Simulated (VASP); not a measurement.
Here is a VASP 6.6.1 calculation.

INCAR

```
SYSTEM = SnO
ALGO = Normal ; EDIFF = 1E-6
ENCUT = 520 ; GGA = PS
ISIF = 2 ; ISMEAR = 0
LASPH = .True. ; LCHARG = .False.
LREAL = .False. ; LWAVE = .False.
NBANDS = 28 ; NELM = 80
PREC = Accurate ; SIGMA = 0.05
```

Contents of KPOINTS:

```
k-points
0
Gamma
  8 6 8
  0 0 0
```

The input POSCAR:

```
SnO
1.0
    3.3156061815      0.0000000000      0.0000000000
    0.0000000000      5.7049851891      0.0000000000
    0.0000000000      0.0000000000      3.8941648049
Sn O
2 2
Direct
    0.0213266215      0.2213947389      0.5261742991
    0.5000000000      0.7662107192      0.0261742991
    0.0000000000      0.8853564082      0.7238267009
    0.5000000000      0.1146435918      0.2238267009
```

Potentials or basis: VASP PAW PBE potentials, release 64 (Sn_d, O).

Run with:

```sh
$ cat potpaw_PBE.64/Sn_d/POTCAR potpaw_PBE.64/O/POTCAR > POTCAR
$ mpirun -np 1 vasp_std > vasp.out
```

(1) Predict the pressure.

(2) Predict the band gap on the k mesh.

Results:

(1) 2.7 GPa.

(2) 1.29 eV (least direct gap 1.87 eV).

Caveat: the cell differs from its parent crystal (atom 1 (Sn) moved +0.100 Å along Cartesian [1 -1 0]); the PAW data sets were made with another functional, which shifts forces and pressure a little; spin-orbit coupling is left out, which moves the levels of the heavy elements.

The PBEsol single point behind this (4 atoms in its input) needed 4.8 min of wall time on one MPI rank of Intel Xeon Platinum 8488C (Sapphire Rapids). The host was shared, so the time is rough.
